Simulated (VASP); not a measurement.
A run of VASP 6.6.1 is set up as follows.

The input INCAR:

```
ALGO     = Normal         # electronic algorithm
EDIFF    = 1E-7           # SCF threshold, eV
EDIFFG   = -0.08          # ionic threshold
ENCUT    = 600            # plane-wave cutoff, eV
GGA      = PE             # functional
GGA_COMPAT= F            
IBRION   = 2              # ionic algorithm
ISIF     = 3              # what is computed and relaxed
ISMEAR   = 0              # smearing method
LASPH    = T              # aspherical terms in the spheres
LCHARG   = F              # write CHGCAR
LREAL    = F              # projectors in reciprocal space
LWAVE    = F              # write WAVECAR
NELM     = 120            # most SCF steps
NELMIN   = 4            
NSW      = 36             # ionic steps
PREC     = Accurate       # precision mode
SIGMA    = 0.15           # smearing width, eV
```

The input KPOINTS:

```
k-points
0
Gamma
  2 2 2
```

The input POSCAR:

```
Mg3CdSe4
1.0
    5.8085543100      0.0000000000      0.0000000000
    0.0000000000      5.8085543100      0.0000000000
    0.0000000000      0.0000000000      5.8085543100
Mg Cd Se
3 1 4
Direct
    0.0000000000      0.5000000000      0.5000000000
    0.5000000000      0.0000000000      0.5000000000
    0.5000000000      0.5000000000      0.0000000000
    0.5000000000      0.5000000000      0.5000000000
    0.2554000000      0.2554000000      0.2554000000
    0.2554000000      0.7446000000      0.7446000000
    0.7446000000      0.7446000000      0.2554000000
    0.7446000000      0.2554000000      0.7446000000
```

Potentials or basis: VASP PAW PBE potentials, release 64 (Mg, Cd, Se).

The run is started by

```bash
$ cat potpaw_PBE.64/Mg/POTCAR potpaw_PBE.64/Cd/POTCAR potpaw_PBE.64/Se/POTCAR > POTCAR
$ mpirun -np 1 vasp_std > vasp.out
```

Problem. Estimate the space group after relaxing (to 0.1 Å).

Solution. P-43m (No. 215).

Problem. Estimate the band gap on the k mesh.

Solution. 2.22 eV.

Problem. Estimate the relaxed cell.

Solution. a = 6.162 Å, b = 6.162 Å, c = 6.162 Å, α = 90.00°, β = 90.00°, γ = 90.00°.

Final structure:
```xyz
8
Lattice="6.1616 0.0000 0.0000 0.0000 6.1616 0.0000 0.0000 0.0000 6.1616" Properties=species:S:1:pos:R:3 pbc="T T T"
Mg    0.0000    3.0808    3.0808
Mg    3.0808    0.0000    3.0808
Mg    3.0808    3.0808    0.0000
Cd    3.0808    3.0808    3.0808
Se    1.5406    1.5406    1.5406
Se    1.5406    4.6210    4.6210
Se    4.6210    4.6210    1.5406
Se    4.6210    1.5406    4.6210
```

Caveat: the k points lie up to 0.51 Å⁻¹ apart in the final cell.

Cost: the PBE cell relaxation behind this (8 atoms in its input) took 5.3 min of wall time on one MPI rank of Intel Xeon (Emerald Rapids). The host was shared, so the time is rough.
